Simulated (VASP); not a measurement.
Set up this calculation in VASP 6.6.1, as the native input.

| Quantity | Value |
| --- | --- |
| Task | electric field gradients |
| Functional | PBEsol |
| Potentials or basis | VASP PAW PBE potentials, release 64 (Ga_d, P) |
| Cutoff | 400 eV |
| k mesh | 12 × 12 × 12 |
| Occupations | fermi-dirac, width 0.08 eV |
| Spin | no spin polarisation |
| Dipole correction | no |
| Further INCAR settings | ALGO = Normal; EDIFF = 1e-08; NBANDS = 16 |

The structure of GaP lies in POSCAR:

```
GaP
1.0
    0.0545050000      2.7525025000      2.7525025000
    2.7525025000      0.0545050000      2.7525025000
    2.7525025000      2.7525025000      0.0545050000
Ga P
1 1
Direct
    0.0000000000      0.0000000000      0.0000000000
    0.7500000000      0.7500000000      0.7500000000
```

This cell differs from its parent crystal: equal xy, yz and zx shear strains of +2 %.

One way to write it, as run:

INCAR

```
SYSTEM = GaP
  ALGO = Normal
  EDIFF = 1E-8
  ENCUT = 400
  GGA = PS
  GGA_COMPAT = .FALSE.
  ISIF = 2
  ISMEAR = -1
  LASPH = .TRUE.
  LCHARG = .FALSE.
  LEFG = .TRUE.
  LREAL = .FALSE.
  LWAVE = .FALSE.
  NBANDS = 16
  NELM = 120
  PREC = Accurate
  SIGMA = 0.08
```

KPOINTS

```
k-points
0
G
  12 12 12
  0 0 0
```

Potentials or basis: VASP PAW PBE potentials, release 64 (Ga_d, P).

Command:

```sh
$ cat potpaw_PBE.64/Ga_d/POTCAR potpaw_PBE.64/P/POTCAR > POTCAR
$ mpirun -np 1 vasp_std > vasp.out
```

It gave:

```json
{
  "Pressure": "-0.7 GPa",
  "Largest force": "0.224 eV/Å",
  "Band gap on the k mesh": "1.41 eV, indirect (least direct gap 1.67 eV)"
}
```

Caveat: the cell differs from its parent crystal (equal xy, yz and zx shear strains of +2 %); without QUAD_EFG the Cq values of the log hold for a quadrupole moment of 1 mb, not for the nuclei; the PAW data sets were made with another functional, which shifts forces and pressure a little.

It took 49 s on 1 thread of Intel(R) Xeon(R) Platinum 8559C (Emerald Rapids), on a shared host, peak memory 0.21 GiB.
